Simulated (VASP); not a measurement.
# BW8C8 in VASP: further runs

BW8C8 is run at these levels: LDA; tasks: single point.

Program: VASP 6.6.1. These are calculated values, not measurements. Logs are shortened: lines on timing, memory, paths and dates and some standing lists are left out, and cuts for length are marked.

**1. The cell of the first run**

The cell holds a slab with vacuum, 17 atoms: a = 5.789 Å, b = 5.664 Å, c = 17.178 Å, α = 90.00°, β = 90.00°, γ = 90.00°.

**2. Single point, LDA**

INCAR

```
PREC = Accurate ; ENCUT = 520
EDIFF = 1E-6 ; ISMEAR = -1
SIGMA = 0.1 ; LREAL = False
LASPH = True ; NELM = 120
ALGO = Normal ; ISIF = 2
LWAVE = False ; LCHARG = False
GGA = CA ; NBANDS = 88
GGA_COMPAT = False ; NELMDL = -8
```

KPOINTS

```
regular mesh
0
Gamma
  4 5 1
```

POSCAR

```
BW8C8
1.0
    5.7891000000      0.0000000000      0.0000000000
    0.0000000000      5.6642200000      0.0000000000
    0.0000000000      0.0000000000     17.1779230000
W C B
8 8 1
Direct
    0.0000000000      0.0000000000      0.0582143000
    0.2500842938      0.0000336431      0.1953233911
    0.0000000000      0.5000000000      0.0582143000
    0.2500337664      0.5000421277      0.1942285830
    0.5000000000      0.0000000000      0.0582143000
    0.7500882785      0.0000198544      0.2038362811
    0.5000000000      0.5000000000      0.0582143000
    0.7500543590      0.5000219182      0.1923655086
    0.0056071148      0.2473105914      0.1495144655
    0.4725159650      0.2535001887      0.2531833461
   -0.0072940720      0.7517537701      0.1416904892
    0.0274849527      0.7465005874      0.2532299241
    0.5074341880      0.2482391579      0.1416894544
    0.6928961453      0.2656844799      0.2927319566
    0.4945351376      0.7527151171      0.1495082307
    0.8070136702      0.7342372053      0.2927404647
    0.7499857625      0.4999430219      0.3217267058
```

Potentials or basis: VASP PAW LDA potentials, release 64 (W_sv, C, B).

On the command line:

```bash
$ cat potpaw_LDA.64/W_sv/POTCAR potpaw_LDA.64/C/POTCAR potpaw_LDA.64/B/POTCAR > POTCAR
$ mpirun -np 1 vasp_std > vasp.out
```

OUTCAR:

```text
PREC = Accurate
   ENCUT = 520
   EDIFF = 1E-6
   ISMEAR = -1
   LREAL = False
   LASPH = True
   NELM = 120
   ISIF = 2
   GGA = CA
   NELMDL = -8

 ion  position               nearest neighbor table
   1  0.000  0.000  0.058-  11 2.01   9 2.10   2 2.76   3 2.83   3 2.83   6 2.89   5 2.89   5 2.89

   2  0.250  0.000  0.195-   9 2.14  15 2.14  10 2.17  12 2.17  13 2.25  11 2.25   5 2.76   1 2.76
                             4 2.83   4 2.83   6 2.90   6 2.90
   3  0.000  0.500  0.058-  11 2.02   9 2.12   8 2.72   4 2.75   1 2.83   1 2.83   7 2.89   7 2.89

   4  0.250  0.500  0.194-  10 2.15  12 2.15   9 2.15  15 2.15  11 2.25  13 2.25   7 2.75   3 2.75
                             2 2.83   2 2.83   8 2.89   8 2.89
   5  0.500  0.000  0.058-  13 2.01  15 2.10   2 2.76   7 2.83   7 2.83   6 2.89   1 2.89   1 2.89

   6  0.750  0.000  0.204-  14 2.17  16 2.17   9 2.24  15 2.24  13 2.26  11 2.26  12 2.32  10 2.32
                             8 2.84   8 2.84   1 2.89   5 2.89   2 2.90   2 2.90
   7  0.500  0.500  0.058-  13 2.02  15 2.12   8 2.72   4 2.75   5 2.83   5 2.83   3 2.89   3 2.89

   8  0.750  0.500  0.192-  11 2.18  13 2.18  15 2.19   9 2.19  16 2.20  14 2.20  17 2.22  12 2.37
                            10 2.37   3 2.72   7 2.72   6 2.84   6 2.84   4 2.89   4 2.89
   9  0.006  0.247  0.150-   1 2.10   3 2.12   2 2.14   4 2.15   8 2.19   6 2.24
  10  0.473  0.254  0.253-  14 1.45  13 1.93   4 2.15   2 2.17   6 2.32   8 2.37
  11  0.993  0.752  0.142-  12 1.93   1 2.01   3 2.02   8 2.18   2 2.25   4 2.25   6 2.26
  12  0.027  0.747  0.253-  16 1.45  11 1.93   4 2.15   2 2.17   6 2.32   8 2.37
  13  0.507  0.248  0.142-  10 1.93   5 2.01   7 2.02   8 2.18   2 2.25   4 2.25   6 2.26
  14  0.693  0.266  0.293-  10 1.45  17 1.46   6 2.17   8 2.20
  15  0.495  0.753  0.150-   5 2.10   7 2.12   2 2.14   4 2.15   8 2.19   6 2.24
  16  0.807  0.734  0.293-  12 1.45  17 1.46   6 2.17   8 2.20
  17  0.750  0.500  0.322-  14 1.46  16 1.46   8 2.22

  LATTYP: Found a simple orthorhombic cell.
 ALAT       =     5.6642200000
 B/A-ratio  =     1.0220471662
 C/A-ratio  =     3.0327075926

  Lattice vectors:

 A1 = (   0.0000000000,  -5.6642200000,   0.0000000000)
 A2 = (   5.7891000000,   0.0000000000,   0.0000000000)
 A3 = (   0.0000000000,   0.0000000000,  17.1779230000)

Analysis of symmetry for initial positions (statically):
=====================================================================
 Subroutine PRICEL returns:
 Original cell was already a primitive cell.

 Routine SETGRP: Setting up the symmetry group for a
 simple orthorhombic supercell.

 Subroutine GETGRP returns: Found  1 space group operations
 (whereof  1 operations were pure point group operations)
 out of a pool of  8 trial point group operations.

The static configuration has the point symmetry C_1 .

Analysis of symmetry for dynamics (positions and initial velocities):
=====================================================================
 Subroutine PRICEL returns:
 Original cell was already a primitive cell.

 Routine SETGRP: Setting up the symmetry group for a
 simple orthorhombic supercell.

 Subroutine GETGRP returns: Found  1 space group operations
 (whereof  1 operations were pure point group operations)
 out of a pool of  8 trial point group operations.

The dynamic configuration has the point symmetry C_1 .

 Subroutine INISYM returns: Found  1 space group operations
 (whereof  1 operations are pure point group operations),
 and found     1 'primitive' translations

----------------------------------------------------------------------------------------

                                     Primitive cell

  volume of cell :     563.2767

  direct lattice vectors                    reciprocal lattice vectors
     5.789100000  0.000000000  0.000000000     0.172738422  0.000000000  0.000000000
     0.000000000  5.664220000  0.000000000     0.000000000  0.176546815  0.000000000
     0.000000000  0.000000000 17.177923000     0.000000000  0.000000000  0.058214256

  length of vectors
     5.789100000  5.664220000 17.177923000     0.172738422  0.176546815  0.058214256

  position of ions in fractional coordinates (direct lattice)
     0.000000000  0.000000000  0.058214300
     0.250084294  0.000033643  0.195323391
     0.000000000  0.500000000  0.058214300
     0.250033766  0.500042128  0.194228583
     0.500000000  0.000000000  0.058214300
     0.750088279  0.000019854  0.203836281
[... 9 lines left out ...]
     0.807013670  0.734237205  0.292740465
     0.749985763  0.499943022  0.321726706

  ion indices of the primitive-cell ions
   primitive index   ion index
                 1           1
                 2           2
                 3           3
                 4           4
                 5           5
                 6           6
[... 9 lines left out ...]
                16          16
                17          17

----------------------------------------------------------------------------------------

 KPOINTS: regular mesh

Automatic generation of k-mesh.
 Grid dimensions read from file:
 generate k-points for:    4    5    1

 Generating k-lattice:

  Cartesian coordinates                     Fractional coordinates (reciprocal lattice)
     0.043184606  0.000000000  0.000000000     0.250000000  0.000000000  0.000000000
     0.000000000  0.035309363  0.000000000     0.000000000  0.200000000  0.000000000
     0.000000000  0.000000000  0.058214256     0.000000000  0.000000000  1.000000000

  Length of vectors
     0.043184606  0.035309363  0.058214256

  Shift w.r.t. Gamma in fractional coordinates (k-lattice)
     0.000000000  0.000000000  0.000000000

 Subroutine IBZKPT returns following result:
 ===========================================

 Found     11 irreducible k-points:

 Following reciprocal coordinates:
            Coordinates               Weight
  0.000000  0.000000  0.000000      1.000000
  0.250000  0.000000  0.000000      2.000000
  0.500000  0.000000  0.000000      1.000000
  0.000000  0.200000  0.000000      2.000000
  0.250000  0.200000  0.000000      2.000000
 -0.250000  0.200000  0.000000      2.000000
  0.500000  0.200000  0.000000      2.000000
  0.000000  0.400000  0.000000      2.000000
  0.250000  0.400000  0.000000      2.000000
 -0.250000  0.400000  0.000000      2.000000
  0.500000  0.400000  0.000000      2.000000
   k-points           NKPTS =     11   k-points in BZ     NKDIM =     11   number of bands    NBANDS=     88
   number of dos      NEDOS =    301   number of ions     NIONS =     17
   total plane-waves  NPLWV = 258048
   dimension x,y,z NGX =    48 NGY =   42 NGZ =  128
   dimension x,y,z NGXF=    96 NGYF=   84 NGZF=  256
   ions per type =               8   8   1
   NGX,Y,Z   is equivalent  to a cutoff of  13.78, 12.33, 12.39 a.u.
   NGXF,Y,Z  is equivalent  to a cutoff of  27.57, 24.65, 24.78 a.u.
 SYSTEM =  unknown system
   PREC   = accura    normal or accurate (medium, high low for compatibility)
   ISTART =      0    job   : 0-new  1-cont  2-samecut
   ICHARG =      2    charge: 1-file 2-atom 10-const
   ISPIN  =      1    spin polarized calculation?
   LNONCOLLINEAR =      F non collinear calculations
   LSORBIT =      F    spin-orbit coupling
   LASPH  =      T    aspherical Exc in radial PAW
   ENCUT  =  520.0 eV  38.22 Ry    6.18 a.u.  10.76 10.53 31.94*2*pi/ulx,y,z
   NELM   =    120;   NELMIN=  2; NELMDL= -8     # of ELM steps
   EDIFF  = 0.1E-05   stopping-criterion for ELM
   LREAL  =      F    real-space projection
   EDIFFG = 0.1E-04   stopping-criterion for IOM
   NSW    =      0    number of steps for IOM
   IBRION =     -1    ionic relax: 0-MD 1-quasi-New 2-CG
   NFREE  =      0    steps in history (QN), initial steepest desc. (CG)
   ISIF   =      2    stress and relaxation
   ISYM   =      2    0-nonsym 1-usesym 2-fastsym
   POTIM  = 0.5000    time-step for ionic-motion
   TEBEG  =    0.0;   TEEND  =   0.0 temperature during run
   PSTRESS=    0.0 pullay stress
   NELECT =     147.0000    total number of electrons
   NUPDOWN=      -1.0000    fix difference up-down
   EMIN   =  10.00;   EMAX   =-10.00  energy-range for DOS
   EFERMI =   0.00;   METHOD = LEGACY
   ISMEAR =    -1;   SIGMA  =   0.10  broadening in eV -4-tet -1-fermi 0-gaus
   EFERMI_NEDOS =   21; number of points for ismear=-14 and -15
   IALGO  =     38    algorithm
   IMIX   =      4    mixing-type and parameters
     AMIX     =   0.40;   BMIX     =  1.00
     AMIX_MAG =   1.60;   BMIX_MAG =  1.00
  volume/ion in A,a.u.               =      33.13       223.60
  Fermi-wavevector in a.u.,A,eV,Ry     =   1.046181  1.976995 14.891493  1.094494
  Thomas-Fermi vector in A             =   2.181008
   LORBIT       =      0    0 simple, 1 ext, 2 COOP (PROOUT), +10 PAW based schemes
   GGA     = CA    functional components
   LHFCALC =     F    Hartree Fock is set to
   AEXX    =    0.0000 exact exchange contribution
   IVDW    =     0    specifies the selected vdW correction
   LEPSILON=     F    determine dielectric tensor
   LRPA    =     F    only Hartree local field effects (RPA)
 non-spin polarized calculation
  energy-cutoff  :      520.00
  volume of cell :      563.28
 maximum number of plane-waves:     15204
 NGX is ok and might be reduce to    48

 number of electron     146.9999990 magnetization

 Free energy of the ion-electron system (eV)
  ---------------------------------------------------
  ext. energy  EPLUGINS =         0.00000000
  ---------------------------------------------------
  free energy    TOTEN  =      -183.05033680 eV

  energy without entropy =     -182.79346828  energy(sigma->0) =     -182.92190254

 E-fermi :   0.3915     XC(G=0):  -5.5505

 val. band max:        0.3868300197   @ k =   0.0000   0.0000   0.0000
 cond. band min:       0.3948351255   @ k =   0.5000   0.4000   0.0000
 fundamental gap:      0.0080051058
 Fermi energy:         0.3914819459

 k-point     1 :       0.0000    0.0000    0.0000
  band No.  band energies     occupation
      1     -74.0603      2.00000
      2     -73.8184      2.00000
      3     -73.7362      2.00000
      4     -73.6464      2.00000
      5     -73.4768      2.00000
      6     -73.4495      2.00000
[... 957 lines left out ...]
     84       1.4992      0.00003
     85       1.8478      0.00000
 [bands above 85 left out]

------------------------ aborting loop because EDIFF is reached ----------------------------------------

  FORCE on cell =-STRESS in cart. coord.  units (eV):
  Direction    XX          YY          ZZ          XY          YZ          ZX
  --------------------------------------------------------------------------------------
  -------------------------------------------------------------------------------------
  Total      -14.5101124     -5.3778558      1.7516650     -0.2944098      0.0055762      0.0007596
  in kB      -41.2723828    -15.2967060      4.9824140     -0.8374156      0.0158610      0.0021605
  external PRESSURE =     -17.1955582 kB  Pullay stress =       0.0000000 kB

 VOLUME and BASIS-vectors are now :
 -----------------------------------------------------------------------------
  energy-cutoff  :      520.00
  volume of cell :      563.28
      direct lattice vectors                 reciprocal lattice vectors
     5.789100000  0.000000000  0.000000000     0.172738422  0.000000000  0.000000000
     0.000000000  5.664220000  0.000000000     0.000000000  0.176546815  0.000000000
     0.000000000  0.000000000 17.177923000     0.000000000  0.000000000  0.058214256

 POSITION                                       TOTAL-FORCE (eV/Angst)
 -----------------------------------------------------------------------------------
      0.00000      0.00000      1.00000        -0.210142      0.511835      0.167751
      1.44776      0.00019      3.35525        -0.007722     -0.006267      0.078361
      0.00000      2.83211      1.00000         0.180780     -0.453898     -0.463983
      1.44747      2.83235      3.33644        -0.000193      0.000241      0.077671
      2.89455      0.00000      1.00000         0.214951     -0.510876      0.166223
      4.34234      0.00011      3.50148        -0.005586     -0.004569      0.003274
[... 9 lines left out ...]
      4.67188      4.15888      5.02867        -0.040534      0.012734      0.108416
      4.34174      2.83179      5.52660        -0.000957      0.001594      0.065535
 -----------------------------------------------------------------------------------
    total drift:                                0.000004     -0.000007     -0.000126

  FREE ENERGIE OF THE ION-ELECTRON SYSTEM (eV)
  ---------------------------------------------------
  free  energy   TOTEN  =      -183.0503368033 eV

  energy  without entropy=     -182.7934682759  energy(sigma->0) =     -182.92190254
```

Wall time 35 min (1 thread of Intel Xeon Platinum 8488C (Sapphire Rapids), shared host); peak memory 0.67 GiB.

What came out:

* Free energy: -183.0503 eV
* Largest force: 0.674 eV/Å
* Band gap on the k mesh: zero (an odd number of electrons rules out a gap without spin polarisation)

Forces on the atoms (eV/Å):
```
W   -0.210  0.512  0.168
W   -0.008 -0.006  0.078
W    0.181 -0.454 -0.464
W    0.000  0.000  0.078
W    0.215 -0.511  0.166
W   -0.006 -0.005  0.003
W   -0.178  0.455 -0.464
W   -0.004 -0.003 -0.009
C   -0.006 -0.005  0.010
C   -0.038 -0.009  0.040
C    0.009  0.003  0.030
C    0.041  0.011  0.035
C   -0.011  0.001  0.032
C    0.051 -0.007  0.110
C    0.005  0.004  0.012
C   -0.041  0.013  0.108
B   -0.001  0.002  0.066
```

Caveat: there is no dipole correction, which matters where the two faces differ; spin-orbit coupling is left out, which moves the levels of the heavy elements; an odd number of electrons without spin polarisation forces a metal; a magnetic or distorted state may lie lower.

(Part 1 of 2 ends here.)
